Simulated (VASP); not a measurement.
# BaS (Fm-3m) in VASP: further runs

BaS is run at these levels: PBE; tasks: single point.

Program: VASP 6.6.1. These are calculated values, not measurements. Logs are shortened: lines on timing, memory, paths and dates and some standing lists are left out, and cuts for length are marked.

## Step 1: The cell of the first run

The structure is cubic, space group Fm-3m (No. 225). Conventional cell: a = 6.429 Å, b = 6.429 Å, c = 6.429 Å, α = 90.00°, β = 90.00°, γ = 90.00°. Within 4.2 Å of Ba (site symmetry m-3m) lie 6 S at 3.21 Å. Within 4.2 Å of S (site symmetry m-3m) lie 6 Ba at 3.21 Å.

## Step 2: Single point, PBE

INCAR

```
SYSTEM = BaS
  PREC = Accurate
  ENCUT = 500
  EDIFF = 1E-6
  ISMEAR = 0
  SIGMA = 0.02
  LREAL = .FALSE.
  LASPH = .TRUE.
  NELM = 120
  ALGO = Normal
  ISIF = 2
  LWAVE = .FALSE.
  LCHARG = .FALSE.
  GGA = PE
  NBANDS = 15
  GGA_COMPAT = .FALSE.
```

KPOINTS

```
regular mesh
0
G
  8 8 8
  0 0 0
```

POSCAR

```
BaS
1.0
    0.0000000000      3.2146969974      3.2146969974
    3.2146969974      0.0000000000      3.2146969974
    3.2146969974      3.2146969974      0.0000000000
Ba S
1 1
Direct
    0.0000000000      0.0000000000      0.0000000000
    0.5000000000      0.5000000000      0.5000000000
```

Potentials or basis: VASP PAW PBE potentials, release 64 (Ba_sv, S).

Command:

```
$ cat potpaw_PBE.64/Ba_sv/POTCAR potpaw_PBE.64/S/POTCAR > POTCAR
$ mpirun -np 1 vasp_std > vasp.out
```

OUTCAR:

```text
SYSTEM = BaS
   PREC = Accurate
   ENCUT = 500
   EDIFF = 1E-6
   ISMEAR = 0
   LREAL = .FALSE.
   LASPH = .TRUE.
   NELM = 120
   ISIF = 2
   GGA = PE

 ion  position               nearest neighbor table
   1  0.000  0.000  0.000-   2 3.21   2 3.21   2 3.21   2 3.21   2 3.21   2 3.21
   2  0.500  0.500  0.500-   1 3.21   1 3.21   1 3.21   1 3.21   1 3.21   1 3.21

  LATTYP: Found a face centered cubic cell.
 ALAT       =     6.4293939948

  Lattice vectors:

 A1 = (   0.0000000000,   3.2146969974,   3.2146969974)
 A2 = (   3.2146969974,   0.0000000000,   3.2146969974)
 A3 = (   3.2146969974,   3.2146969974,   0.0000000000)

Analysis of symmetry for initial positions (statically):
=====================================================================
 Subroutine PRICEL returns:
 Original cell was already a primitive cell.

 Routine SETGRP: Setting up the symmetry group for a
 face centered cubic supercell.

 Subroutine GETGRP returns: Found 48 space group operations
 (whereof 48 operations were pure point group operations)
 out of a pool of 48 trial point group operations.

The static configuration has the point symmetry O_h .

Analysis of symmetry for dynamics (positions and initial velocities):
=====================================================================
 Subroutine PRICEL returns:
 Original cell was already a primitive cell.

 Routine SETGRP: Setting up the symmetry group for a
 face centered cubic supercell.

 Subroutine GETGRP returns: Found 48 space group operations
 (whereof 48 operations were pure point group operations)
 out of a pool of 48 trial point group operations.

The dynamic configuration has the point symmetry O_h .

 Subroutine INISYM returns: Found 48 space group operations
 (whereof 48 operations are pure point group operations),
 and found     1 'primitive' translations

----------------------------------------------------------------------------------------

                                     Primitive cell

  volume of cell :      66.4431

  direct lattice vectors                    reciprocal lattice vectors
     0.000000000  3.214696997  3.214696997    -0.155535654  0.155535654  0.155535654
     3.214696997  0.000000000  3.214696997     0.155535654 -0.155535654  0.155535654
     3.214696997  3.214696997  0.000000000     0.155535654  0.155535654 -0.155535654

  length of vectors
     4.546268093  4.546268093  4.546268093     0.269395655  0.269395655  0.269395655

  position of ions in fractional coordinates (direct lattice)
     0.000000000  0.000000000  0.000000000
     0.500000000  0.500000000  0.500000000

  ion indices of the primitive-cell ions
   primitive index   ion index
                 1           1
                 2           2

----------------------------------------------------------------------------------------

 KPOINTS: regular mesh

Automatic generation of k-mesh.
 Grid dimensions read from file:
 generate k-points for:    8    8    8

 Generating k-lattice:

  Cartesian coordinates                     Fractional coordinates (reciprocal lattice)
    -0.019441957  0.019441957  0.019441957     0.125000000  0.000000000  0.000000000
     0.019441957 -0.019441957  0.019441957     0.000000000  0.125000000  0.000000000
     0.019441957  0.019441957 -0.019441957     0.000000000  0.000000000  0.125000000

  Length of vectors
     0.033674457  0.033674457  0.033674457

  Shift w.r.t. Gamma in fractional coordinates (k-lattice)
     0.000000000  0.000000000  0.000000000

 Subroutine IBZKPT returns following result:
 ===========================================

 Found     29 irreducible k-points:

 Following reciprocal coordinates:
            Coordinates               Weight
  0.000000  0.000000  0.000000      1.000000
  0.125000  0.000000  0.000000      8.000000
  0.250000  0.000000  0.000000      8.000000
  0.375000  0.000000  0.000000      8.000000
  0.500000  0.000000  0.000000      4.000000
  0.125000  0.125000  0.000000      6.000000
[... 16 lines left out ...]
  0.500000  0.250000  0.125000     48.000000
 -0.375000  0.250000  0.125000     24.000000
 [... further k-points ...]
   k-points           NKPTS =     29   k-points in BZ     NKDIM =     29   number of bands    NBANDS=     15
   number of dos      NEDOS =    301   number of ions     NIONS =      2
   total plane-waves  NPLWV =  46656
   dimension x,y,z NGX =    36 NGY =   36 NGZ =   36
   dimension x,y,z NGXF=    72 NGYF=   72 NGZF=   72
   ions per type =               1   1
   NGX,Y,Z   is equivalent  to a cutoff of  13.16, 13.16, 13.16 a.u.
   NGXF,Y,Z  is equivalent  to a cutoff of  26.33, 26.33, 26.33 a.u.
 SYSTEM =  BaS
   PREC   = accura    normal or accurate (medium, high low for compatibility)
   ISTART =      0    job   : 0-new  1-cont  2-samecut
   ICHARG =      2    charge: 1-file 2-atom 10-const
   ISPIN  =      1    spin polarized calculation?
   LNONCOLLINEAR =      F non collinear calculations
   LSORBIT =      F    spin-orbit coupling
   LASPH  =      T    aspherical Exc in radial PAW
   ENCUT  =  500.0 eV  36.75 Ry    6.06 a.u.   8.29  8.29  8.29*2*pi/ulx,y,z
   NELM   =    120;   NELMIN=  2; NELMDL= -5     # of ELM steps
   EDIFF  = 0.1E-05   stopping-criterion for ELM
   LREAL  =      F    real-space projection
   EDIFFG = 0.1E-04   stopping-criterion for IOM
   NSW    =      0    number of steps for IOM
   IBRION =     -1    ionic relax: 0-MD 1-quasi-New 2-CG
   NFREE  =      0    steps in history (QN), initial steepest desc. (CG)
   ISIF   =      2    stress and relaxation
   ISYM   =      2    0-nonsym 1-usesym 2-fastsym
   POTIM  = 0.5000    time-step for ionic-motion
   TEBEG  =    0.0;   TEEND  =   0.0 temperature during run
   PSTRESS=    0.0 pullay stress
   NELECT =      16.0000    total number of electrons
   NUPDOWN=      -1.0000    fix difference up-down
   EMIN   =  10.00;   EMAX   =-10.00  energy-range for DOS
   EFERMI =   0.00;   METHOD = LEGACY
   ISMEAR =     0;   SIGMA  =   0.02  broadening in eV -4-tet -1-fermi 0-gaus
   EFERMI_NEDOS =   21; number of points for ismear=-14 and -15
   IALGO  =     38    algorithm
   IMIX   =      4    mixing-type and parameters
     AMIX     =   0.40;   BMIX     =  1.00
     AMIX_MAG =   1.60;   BMIX_MAG =  1.00
  volume/ion in A,a.u.               =      33.22       224.19
  Fermi-wavevector in a.u.,A,eV,Ry     =   1.018509  1.924703 14.114142  1.037360
  Thomas-Fermi vector in A             =   2.151970
   LORBIT       =      0    0 simple, 1 ext, 2 COOP (PROOUT), +10 PAW based schemes
   GGA     = PE    functional components
   LHFCALC =     F    Hartree Fock is set to
   AEXX    =    0.0000 exact exchange contribution
   IVDW    =     0    specifies the selected vdW correction
   LEPSILON=     F    determine dielectric tensor
   LRPA    =     F    only Hartree local field effects (RPA)
 non-spin polarized calculation
 Gauss-broadening in eV      SIGMA  =   0.02
  energy-cutoff  :      500.00
  volume of cell :       66.44
 maximum number of plane-waves:      1708
 NGX is ok and might be reduce to    36

 number of electron      16.0000002 magnetization

 Free energy of the ion-electron system (eV)
  ---------------------------------------------------
  ext. energy  EPLUGINS =         0.00000000
  ---------------------------------------------------
  free energy    TOTEN  =       -10.19256696 eV

  energy without entropy =      -10.19256696  energy(sigma->0) =      -10.19256696

 E-fermi :   1.5321     XC(G=0):  -8.5447

 val. band max:        1.3531788459   @ k =   0.0000   0.0000   0.0000
 cond. band min:       3.4924720581   @ k =   0.5000   0.5000   0.0000
 fundamental gap:      2.1392932122
 Fermi energy:         1.5320938653

 k-point     1 :       0.0000    0.0000    0.0000
  band No.  band energies     occupation
      1     -24.7842      2.00000
      2      -9.8415      2.00000
      3      -9.8415      2.00000
      4      -9.8415      2.00000
      5      -8.9774      2.00000
      6       1.3532      2.00000
      7       1.3532      2.00000
      8       1.3532      2.00000
      9       4.8574      0.00000
     10       5.2185      0.00000
     11       5.2185      0.00000
     12       5.2185      0.00000
     13       6.1239      0.00000
     14       6.1239      0.00000
     15      10.0536      0.00000

 k-point     2 :       0.1250    0.0000    0.0000
  band No.  band energies     occupation
      1     -24.7783      2.00000
      2     -10.1086      2.00000
      3      -9.8469      2.00000
      4      -9.8469      2.00000
      5      -8.6968      2.00000
      6       0.9521      2.00000
      7       1.1513      2.00000
      8       1.1513      2.00000
      9       5.1966      0.00000
     10       5.4466      0.00000
     11       5.4466      0.00000
     12       5.4729      0.00000
     13       6.5640      0.00000
     14       6.5640      0.00000
     15      10.6625      0.00000

 k-point     3 :       0.2500    0.0000    0.0000
  band No.  band energies     occupation
      1     -24.7640      2.00000
      2     -10.5075      2.00000
      3      -9.8599      2.00000
      4      -9.8599      2.00000
      5      -8.2636      2.00000
      6       0.2288      2.00000
      7       0.7497      2.00000
      8       0.7497      2.00000
      9       5.4375      0.00000
     10       6.0837      0.00000
     11       6.0837      0.00000
     12       6.6247      0.00000
     13       7.6692      0.00000
     14       7.6692      0.00000
     15      11.8403      0.00000
[... 343 lines left out ...]
 k-point    23 :       0.5000    0.2500    0.1250
  band No.  band energies     occupation
      1     -24.7423      2.00000
      2     -10.6480      2.00000
      3     -10.0126      2.00000
      4      -9.9168      2.00000
      5      -8.1466      2.00000
      6      -0.0741      2.00000
      7       0.4639      2.00000
      8       0.8194      2.00000
      9       5.2185      0.00000
     10       6.8798      0.00000
     11       7.4377      0.00000
     12       7.5898      0.00000
     13       8.7378      0.00000
     14       9.9610      0.00000
     15      10.5922      0.00000

 k-point    24 :      -0.3750    0.2500    0.1250
  band No.  band energies     occupation
      1     -24.7376      2.00000
      2     -10.6952      2.00000
      3     -10.0218      2.00000
      4      -9.9389      2.00000
      5      -8.1066      2.00000
      6      -0.0997      2.00000
      7       0.5113      2.00000
      8       0.5809      2.00000
      9       6.0128      0.00000
     10       6.1853      0.00000
     11       7.9269      0.00000
     12       8.1316      0.00000
     13       9.0869      0.00000
     14      10.0068      0.00000
     15      10.6279      0.00000

 [... further k-points ...]

------------------------ aborting loop because EDIFF is reached ----------------------------------------

  FORCE on cell =-STRESS in cart. coord.  units (eV):
  Direction    XX          YY          ZZ          XY          YZ          ZX
  --------------------------------------------------------------------------------------
  -------------------------------------------------------------------------------------
  Total        0.2186576      0.2186576      0.2186576     -0.0000000     -0.0000000     -0.0000000
  in kB        5.2726036      5.2726036      5.2726036     -0.0000000     -0.0000000     -0.0000000
  external PRESSURE =       5.2726036 kB  Pullay stress =       0.0000000 kB

 VOLUME and BASIS-vectors are now :
 -----------------------------------------------------------------------------
  energy-cutoff  :      500.00
  volume of cell :       66.44
      direct lattice vectors                 reciprocal lattice vectors
     0.000000000  3.214696997  3.214696997    -0.155535654  0.155535654  0.155535654
     3.214696997  0.000000000  3.214696997     0.155535654 -0.155535654  0.155535654
     3.214696997  3.214696997  0.000000000     0.155535654  0.155535654 -0.155535654

 POSITION                                       TOTAL-FORCE (eV/Angst)
 -----------------------------------------------------------------------------------
      0.00000      0.00000      0.00000         0.000000     -0.000000     -0.000000
      3.21470      3.21470      3.21470        -0.000000      0.000000      0.000000
 -----------------------------------------------------------------------------------
    total drift:                                0.000000      0.000000      0.000000

  FREE ENERGIE OF THE ION-ELECTRON SYSTEM (eV)
  ---------------------------------------------------
  free  energy   TOTEN  =       -10.1925669590 eV

  energy  without entropy=      -10.1925669590  energy(sigma->0) =      -10.19256696
```

It took 40 s on 1 thread of Intel Xeon 8259CL, shared host; peak memory 0.21 GiB.

What came out:

```
Free energy            : -10.1926 eV
Pressure               : 0.5 GPa
Band gap on the k mesh : 2.14 eV (least direct gap 2.29 eV)
```

Caveat: spin-orbit coupling is left out, which moves the levels of the heavy elements. A k mesh can miss the band edges.

## Step 3: Single point, PBE

INCAR

```
PREC = Accurate
ENCUT = 500
EDIFF = 1E-6
ISMEAR = 0
SIGMA = 0.02
LREAL = F
LASPH = T
NELM = 120
ALGO = Normal
ISIF = 2
LWAVE = F
LCHARG = T
GGA = PE
LELF = T
LVHAR = T
NBANDS = 15
GGA_COMPAT = F
```

KPOINTS

```
regular mesh
0
Gamma
  8 8 8
```

POSCAR is that of step 2.

Potentials or basis: VASP PAW PBE potentials, release 64 (Ba_sv, S).

Command:

```
$ cat potpaw_PBE.64/Ba_sv/POTCAR potpaw_PBE.64/S/POTCAR > POTCAR
$ mpirun -np 1 vasp_std > vasp.out
```

It took 45 s on 1 thread of Intel Xeon 8259CL, shared host; peak memory 0.21 GiB.

Results (log left out):

```
Free energy            : -10.1926 eV
Pressure               : 0.5 GPa
Band gap on the k mesh : 2.14 eV (least direct gap 2.29 eV)
```

Levels at points of the mesh, in eV from the valence-band top:
```
           k point  band 5  band 6  band 7  band 8  band 9  band 10  band 11  band 12
(0.00, 0.00, 0.00)  -10.33    0.00    0.00    0.00    3.50     3.87     3.87     3.87
(0.50, 0.00, 0.00)   -9.18   -1.89   -1.05   -1.05    5.47     5.63     6.23     6.23
(0.50, 0.50, 0.00)  -10.24   -0.54   -0.15   -0.15    2.14     5.88     5.91     7.39
```

Caveat: spin-orbit coupling is left out, which moves the levels of the heavy elements. A k mesh can miss the band edges.
